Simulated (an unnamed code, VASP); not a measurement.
**SiW3: VASP beside the unnamed code**

```
Si W
1.0
    -2.60377    2.64282    2.64282
     2.60377   -2.56471    2.56471
     2.60377    2.56471   -2.56471
Si W
1 3
Direct
  0.00000 0.00000 0.00000
  0.50000 0.50000 0.00000
  0.50000 0.00000 0.50000
  0.00000 0.50000 0.50000
```

Change from the starting cell: strain +0.0300 x Voigt [0, 0, 0, 1, 0, 0], atoms carried along.

Alike in both runs: task single point; functional PBE; k mesh 14 × 14 × 14; occupations gaussian, width 0.15 eV; no spin polarisation.

|  | VASP | unnamed code |
| --- | --- | --- |
| version | VASP 6.6.1 | unnamed code |
| potentials or method | VASP PAW PBE potentials, release 64 (Si, W_sv) | scalar-relativistic, plane waves, PAW |
| plane-wave cutoff (eV) | 520 | 420 |
| valence electrons in the cell | 46 | 46 |

|  | VASP | unnamed code | unnamed code less VASP |
| --- | --- | --- | --- |
| gap on the k mesh at the Fermi level (eV) | none | none | - |
| pressure (GPa) | 0.3 | 0.0 | -0.34 |
| traceless stress, the component that is largest in VASP (GPa) | 2.77 | 2.77 | +0.001 |

A gap of «none» marks a metal or a gap that the smearing closes. With one functional, cell and mesh, what is left measures potentials, basis and numerics.

Spin-orbit coupling is off throughout.

Time and hardware:

|  | VASP | unnamed code |
| --- | --- | --- |
| wall time | not given | 32 s |
| run on | 1 core | 1 thread |
| processor | Intel Xeon 6975P-C (Granite Rapids) | Intel Xeon Platinum 8259CL (Skylake/Cascade Lake) |
| launch command | `mpirun -np 1 vasp_std > vasp.out` | `dft run input.yaml --threads 1 --pin off --max-ram 2560MiB --backend cpu --events-out ev --progress --plain --runs-dir out` |

Each time is that of a single run on a shared host, so it is rough. A run may also have computed things that aren't shown. The unnamed code was a development build.
